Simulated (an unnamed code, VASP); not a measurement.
# Al5InSb6 in VASP and in the unnamed code

```xyz
12
Lattice="4.4500 0.0000 0.0000 0.0000 4.4500 0.0000 0.0000 0.0000 18.8566" Properties=species:S:1:pos:R:3 pbc="T T T"
Al    0.0000    0.0000   15.5861
Al    2.2250    2.2250   12.5056
Al    0.0000    0.0000    9.4283
Al    2.2250    2.2250    6.3510
Al    0.0000    0.0000    3.2704
In    2.2250    2.2250    0.0000
Sb    2.2250    0.0000   14.0449
Sb    0.0000    2.2250   10.9667
Sb    2.2250    0.0000    7.8899
Sb    0.0000    2.2250    4.8117
Sb    2.2250    0.0000    1.7497
Sb    0.0000    2.2250   17.1069
```

Alike in both runs: task relaxation of cell and atoms; functional PBE; k mesh 6 × 6 × 2; occupations gaussian, width 0.02 eV; no spin polarisation.

|  | VASP | unnamed code |
| --- | --- | --- |
| version | VASP 6.6.1 | unnamed code |
| potentials or method | VASP PAW PBE potentials, release 64 (Al, In_d, Sb) | scalar-relativistic, plane waves, PAW |
| plane-wave cutoff (eV) | 600 | 420 |
| valence electrons in the cell | 58 | 118 |

|  | VASP | unnamed code | unnamed code less VASP |
| --- | --- | --- | --- |
| gap on the k mesh at the Fermi level, each at its own relaxed structure (eV) | 0.87 | 0.88 | +0.015 |
| relaxed volume (Å³/atom) | 31.21 | 31.12 | -0.088 |
| relaxed length of the cell vector where the two differ most in proportion (Å) | 4.454 | 4.450 | -0.0042 |

VASP's potentials hold 58 valence electrons a cell and the unnamed code's 118, so a difference there can come from the potentials and not from the codes.

Neither program's run includes spin-orbit coupling.

Time and hardware:

|  | VASP | unnamed code |
| --- | --- | --- |
| wall time | not given | 51 s |
| run on | 1 core | 4 threads |
| processor | virtual AMD Turin | AMD EPYC 7R43 (Zen 3) |
| launch command | `mpirun -np 1 vasp_std > vasp.out` | `dft run input.yaml --threads 4 --pin off --max-ram 8192MiB --backend cpu --events-out ev --progress --plain --runs-dir out` |

Each time is that of a single run on a host shared with other jobs, which can slow it. The unnamed code's time covers its whole relaxation, of 2 steps. The unnamed code was a development build.
